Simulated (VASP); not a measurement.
# MoSeS in VASP: single point with PBEsol+D4

Aim: the single point of MoSeS with PBEsol+D4.

Program: VASP 6.6.1. These are calculated values, not measurements. Logs are shortened: lines on timing, memory, paths and dates and some standing lists are left out, and cuts for length are marked.

### 1 The cell of the first run

The cell holds a slab with vacuum, 3 atoms: a = 3.185 Å, b = 3.185 Å, c = 25.191 Å, α = 90.00°, β = 90.00°, γ = 120.00°.

### 2 Single point, PBEsol+D4

INCAR reads:

```
SYSTEM = MoSeS
PREC = Accurate
ENCUT = 400
EDIFF = 1E-6
ISMEAR = 0
SIGMA = 0.04
LREAL = .False.
LASPH = .True.
NELM = 120
ALGO = Normal
ISIF = 2
LWAVE = .False.
LCHARG = .True.
LDIPOL = .True.
IDIPOL = 3
DIPOL = 0.5 0.5 0.645
GGA = PS
IVDW = 13
LELF = .True.
LVHAR = .True.
LVACPOTAV = .True.
NBANDS = 20
GGA_COMPAT = .False.
NELMDL = -8
```

KPOINTS reads:

```
Automatic mesh
0
Gamma
  12 12 1
  0 0 0
```

POSCAR reads:

```
MoSeS
1.0
    3.1854282926      0.0000000000      0.0000000000
   -1.5927141463      2.7586618233      0.0000000000
    0.0000000000      0.0000000000     25.1912758583
S Mo Se
1 1 1
Direct
    0.3333333333      0.6666666667      0.5806418187
    1.0000000000      0.0000000000      0.6428981254
    0.3333333333      0.6666666667      0.7104281396
```

Potentials or basis: VASP PAW PBE potentials, release 64 (S, Mo_sv, Se).

Command:

```
cat potpaw_PBE.64/S/POTCAR potpaw_PBE.64/Mo_sv/POTCAR potpaw_PBE.64/Se/POTCAR > POTCAR
mpirun -np 1 vasp_std > vasp.out
```

OUTCAR:

```text
SYSTEM = MoSeS
   PREC = Accurate
   ENCUT = 400
   EDIFF = 1E-6
   ISMEAR = 0
   LREAL = .False.
   LASPH = .True.
   NELM = 120
   ISIF = 2
   GGA = PS
   IVDW = 13
   NELMDL = -8

 ion  position               nearest neighbor table
   1  0.333  0.667  0.581-   2 2.42   2 2.42   2 2.42
   2  0.000  0.000  0.643-   1 2.42   1 2.42   1 2.42   3 2.51   3 2.51   3 2.51
   3  0.333  0.667  0.710-   2 2.51   2 2.51   2 2.51

  LATTYP: Found a hexagonal cell.
 ALAT       =     3.1854282926
 C/A-ratio  =     7.9082853370

  Lattice vectors:

 A1 = (   3.1854282926,   0.0000000000,   0.0000000000)
 A2 = (  -1.5927141463,   2.7586618233,   0.0000000000)
 A3 = (   0.0000000000,   0.0000000000,  25.1912758583)

Analysis of symmetry for initial positions (statically):
=====================================================================
 Subroutine PRICEL returns:
 Original cell was already a primitive cell.

 Routine SETGRP: Setting up the symmetry group for a
 hexagonal supercell.

 Subroutine GETGRP returns: Found  6 space group operations
 (whereof  6 operations were pure point group operations)
 out of a pool of 24 trial point group operations.

The static configuration has the point symmetry C_3v.

Analysis of symmetry for dynamics (positions and initial velocities):
=====================================================================
 Subroutine PRICEL returns:
 Original cell was already a primitive cell.

 Routine SETGRP: Setting up the symmetry group for a
 hexagonal supercell.

 Subroutine GETGRP returns: Found  6 space group operations
 (whereof  6 operations were pure point group operations)
 out of a pool of 24 trial point group operations.

The dynamic configuration has the point symmetry C_3v.

 Subroutine INISYM returns: Found  6 space group operations
 (whereof  6 operations are pure point group operations),
 and found     1 'primitive' translations

----------------------------------------------------------------------------------------

                                     Primitive cell

  volume of cell :     221.3688

  direct lattice vectors                    reciprocal lattice vectors
     3.185428293  0.000000000  0.000000000     0.313929528  0.181247297  0.000000000
    -1.592714146  2.758661823  0.000000000     0.000000000  0.362494595  0.000000000
     0.000000000  0.000000000 25.191275858     0.000000000  0.000000000  0.039696282

  length of vectors
     3.185428293  3.185428293 25.191275858     0.362494595  0.362494595  0.039696282

  position of ions in fractional coordinates (direct lattice)
     0.333333333  0.666666667  0.580641819
     0.000000000  0.000000000  0.642898125
     0.333333333  0.666666667  0.710428140

  ion indices of the primitive-cell ions
   primitive index   ion index
                 1           1
                 2           2
                 3           3

----------------------------------------------------------------------------------------

 KPOINTS: Automatic mesh

Automatic generation of k-mesh.
 Grid dimensions read from file:
 generate k-points for:   12   12    1

 Generating k-lattice:

  Cartesian coordinates                     Fractional coordinates (reciprocal lattice)
     0.026160794  0.015103941  0.000000000     0.083333333  0.000000000  0.000000000
     0.000000000  0.030207883  0.000000000     0.000000000  0.083333333  0.000000000
     0.000000000  0.000000000  0.039696282     0.000000000  0.000000000  1.000000000

  Length of vectors
     0.030207883  0.030207883  0.039696282

  Shift w.r.t. Gamma in fractional coordinates (k-lattice)
     0.000000000  0.000000000  0.000000000

 Subroutine IBZKPT returns following result:
 ===========================================

 Found     19 irreducible k-points:

 Following reciprocal coordinates:
            Coordinates               Weight
  0.000000  0.000000  0.000000      1.000000
  0.083333 -0.000000  0.000000      6.000000
  0.166667 -0.000000  0.000000      6.000000
  0.250000 -0.000000  0.000000      6.000000
  0.333333  0.000000  0.000000      6.000000
  0.416667 -0.000000  0.000000      6.000000
[... 11 lines left out ...]
  0.333333  0.250000  0.000000     12.000000
  0.333333  0.333333  0.000000      2.000000
   k-points           NKPTS =     19   k-points in BZ     NKDIM =     19   number of bands    NBANDS=     20
   number of dos      NEDOS =    301   number of ions     NIONS =      3
   total plane-waves  NPLWV =  96768
   dimension x,y,z NGX =    24 NGY =   24 NGZ =  168
   dimension x,y,z NGXF=    48 NGYF=   48 NGZF=  336
   ions per type =               1   1   1
   NGX,Y,Z   is equivalent  to a cutoff of  12.53, 12.53, 11.09 a.u.
   NGXF,Y,Z  is equivalent  to a cutoff of  25.05, 25.05, 22.17 a.u.
 SYSTEM =  MoSeS
   PREC   = accura    normal or accurate (medium, high low for compatibility)
   ISTART =      0    job   : 0-new  1-cont  2-samecut
   ICHARG =      2    charge: 1-file 2-atom 10-const
   ISPIN  =      1    spin polarized calculation?
   LNONCOLLINEAR =      F non collinear calculations
   LSORBIT =      F    spin-orbit coupling
   LASPH  =      T    aspherical Exc in radial PAW
   ENCUT  =  400.0 eV  29.40 Ry    5.42 a.u.   5.19  5.19 41.08*2*pi/ulx,y,z
   NELM   =    120;   NELMIN=  2; NELMDL= -8     # of ELM steps
   EDIFF  = 0.1E-05   stopping-criterion for ELM
   LREAL  =      F    real-space projection
   EDIFFG = 0.1E-04   stopping-criterion for IOM
   NSW    =      0    number of steps for IOM
   IBRION =     -1    ionic relax: 0-MD 1-quasi-New 2-CG
   NFREE  =      0    steps in history (QN), initial steepest desc. (CG)
   ISIF   =      2    stress and relaxation
   ISYM   =      2    0-nonsym 1-usesym 2-fastsym
   POTIM  = 0.5000    time-step for ionic-motion
   TEBEG  =    0.0;   TEEND  =   0.0 temperature during run
   PSTRESS=    0.0 pullay stress
   NELECT =      26.0000    total number of electrons
   NUPDOWN=      -1.0000    fix difference up-down
   EMIN   =  10.00;   EMAX   =-10.00  energy-range for DOS
   EFERMI =   0.00;   METHOD = LEGACY
   ISMEAR =     0;   SIGMA  =   0.04  broadening in eV -4-tet -1-fermi 0-gaus
   EFERMI_NEDOS =   21; number of points for ismear=-14 and -15
   IALGO  =     38    algorithm
   IMIX   =      4    mixing-type and parameters
     AMIX     =   0.40;   BMIX     =  1.00
     AMIX_MAG =   1.60;   BMIX_MAG =  1.00
  volume/ion in A,a.u.               =      73.79       497.96
  Fermi-wavevector in a.u.,A,eV,Ry     =   0.801728  1.515046  8.745390  0.642768
  Thomas-Fermi vector in A             =   1.909270
   LORBIT       =      0    0 simple, 1 ext, 2 COOP (PROOUT), +10 PAW based schemes
   GGA     = PS    functional components
   LHFCALC =     F    Hartree Fock is set to
   AEXX    =    0.0000 exact exchange contribution
   IVDW    =    13    specifies the selected vdW correction
   LEPSILON=     F    determine dielectric tensor
   LRPA    =     F    only Hartree local field effects (RPA)
 non-spin polarized calculation
 Gauss-broadening in eV      SIGMA  =   0.04
  energy-cutoff  :      400.00
  volume of cell :      221.37
 maximum number of plane-waves:      4051
 NGX is ok and might be reduce to    24
   NGX = 11   NGY = 11   NGZ = 83

 dipolmoment           0.000000      0.000000      0.000017 electrons x Angstroem

 number of electron      25.9999999 magnetization

 dipolmoment           0.000000      0.000000     -0.032997 electrons x Angstroem

 Free energy of the ion-electron system (eV)
  ---------------------------------------------------
  ext. energy  EPLUGINS =         0.00000000
  ---------------------------------------------------
  free energy    TOTEN  =       -22.46547947 eV

  energy without entropy =      -22.46547947  energy(sigma->0) =      -22.46547947

 E-fermi :  -2.2015     XC(G=0):  -3.1758

 val. band max:       -2.5336249247   @ k =   0.3333   0.3333   0.0000
 cond. band min:      -0.8594232698   @ k =   0.1667   0.1667   0.0000
 fundamental gap:      1.6742016549
 Fermi energy:        -2.2014993768

 k-point     1 :       0.0000    0.0000    0.0000
  band No.  band energies     occupation
      1     -63.2177      2.00000
      2     -37.4426      2.00000
      3     -37.1757      2.00000
      4     -37.1757      2.00000
      5     -16.9553      2.00000
      6     -15.6029      2.00000
[... 12 lines left out ...]
     19       3.0498      0.00000
     20       3.0917      0.00000

 k-point     2 :       0.0833   -0.0000    0.0000
  band No.  band energies     occupation
      1     -63.2152      2.00000
      2     -37.4374      2.00000
      3     -37.2010      2.00000
      4     -37.1814      2.00000
      5     -16.8496      2.00000
      6     -15.5477      2.00000
[... 12 lines left out ...]
     19       3.2108      0.00000
     20       3.2471      0.00000

 k-point     3 :       0.1667   -0.0000    0.0000
  band No.  band energies     occupation
      1     -63.2083      2.00000
      2     -37.4235      2.00000
      3     -37.2701      2.00000
      4     -37.1972      2.00000
      5     -16.5467      2.00000
      6     -15.3899      2.00000
[... 12 lines left out ...]
     19       3.6149      0.00000
     20       3.6653      0.00000

 k-point     4 :       0.2500   -0.0000    0.0000
  band No.  band energies     occupation
      1     -63.1989      2.00000
      2     -37.4043      2.00000
      3     -37.3633      2.00000
      4     -37.2187      2.00000
      5     -16.0918      2.00000
      6     -15.1549      2.00000
[... 314 lines left out ...]
 k-point    18 :       0.3333    0.2500    0.0000
  band No.  band energies     occupation
      1     -63.1767      2.00000
      2     -37.4818      2.00000
      3     -37.3690      2.00000
      4     -37.3586      2.00000
      5     -14.7580      2.00000
      6     -14.4139      2.00000
[... 12 lines left out ...]
     19       5.3848      0.00000
     20       6.4842      0.00000

 k-point    19 :       0.3333    0.3333    0.0000
  band No.  band energies     occupation
      1     -63.1754      2.00000
      2     -37.4533      2.00000
      3     -37.4128      2.00000
      4     -37.3561      2.00000
      5     -14.6754      2.00000
      6     -14.3545      2.00000
[... 12 lines left out ...]
     19       4.5720      0.00000
     20       6.8521      0.00000

------------------------ aborting loop because EDIFF is reached ----------------------------------------

  DFT-D4 for vdW energy calculation

  Edisp (eV):   -0.53937

  FORCE on cell =-STRESS in cart. coord.  units (eV):
  Direction    XX          YY          ZZ          XY          YZ          ZX
  --------------------------------------------------------------------------------------
  -------------------------------------------------------------------------------------
  Total      -0.43370    -0.43370    -1.16621     0.00000    -0.00000     0.00000
  in kB      -3.13897    -3.13897    -8.44058     0.00000    -0.00000     0.00000
  external pressure =       -4.91 kB  Pullay stress =        0.00 kB

 VOLUME and BASIS-vectors are now :
 -----------------------------------------------------------------------------
  energy-cutoff  :      400.00
  volume of cell :      221.37
      direct lattice vectors                 reciprocal lattice vectors
     3.185428293  0.000000000  0.000000000     0.313929528  0.181247297  0.000000000
    -1.592714146  2.758661823  0.000000000     0.000000000  0.362494595  0.000000000
     0.000000000  0.000000000 25.191275858     0.000000000  0.000000000  0.039696282

 POSITION                                       TOTAL-FORCE (eV/Angst)
 -----------------------------------------------------------------------------------
     -0.00000      1.83911     14.62711        -0.000000     -0.000000      0.657694
      0.00000      0.00000     16.19542         0.000000     -0.000000     -0.640873
     -0.00000      1.83911     17.89659         0.000000      0.000000     -0.016822
 -----------------------------------------------------------------------------------
    total drift:                                0.000000     -0.000000      0.000156

  FREE ENERGIE OF THE ION-ELECTRON SYSTEM (eV)
  ---------------------------------------------------
  free  energy   TOTEN  =       -23.0048537663 eV

  energy  without entropy=      -23.0048537663  energy(sigma->0) =      -23.00485377

 vacuum level on the upper side and lower side of the slab         2.732         3.411
```

Wall time 49 s (1 thread of Intel Xeon 6975P-C (Granite Rapids), shared host); peak memory 0.3 GiB.

Results:

```yaml
Free_energy: -23.0049 eV
Largest_force: 0.658 eV/Å
Band_gap_on_the_k_mesh: 1.67 eV (least direct gap 1.79 eV)
Dispersion_energy_per_atom: -0.180 eV
```

Forces in eV/Å, atoms in the order of the input:
```
S    0.000  0.000  0.658
Mo   0.000  0.000 -0.641
Se   0.000  0.000 -0.017
```

Caveat: the PAW data sets were made with another functional, which shifts forces and pressure a little.
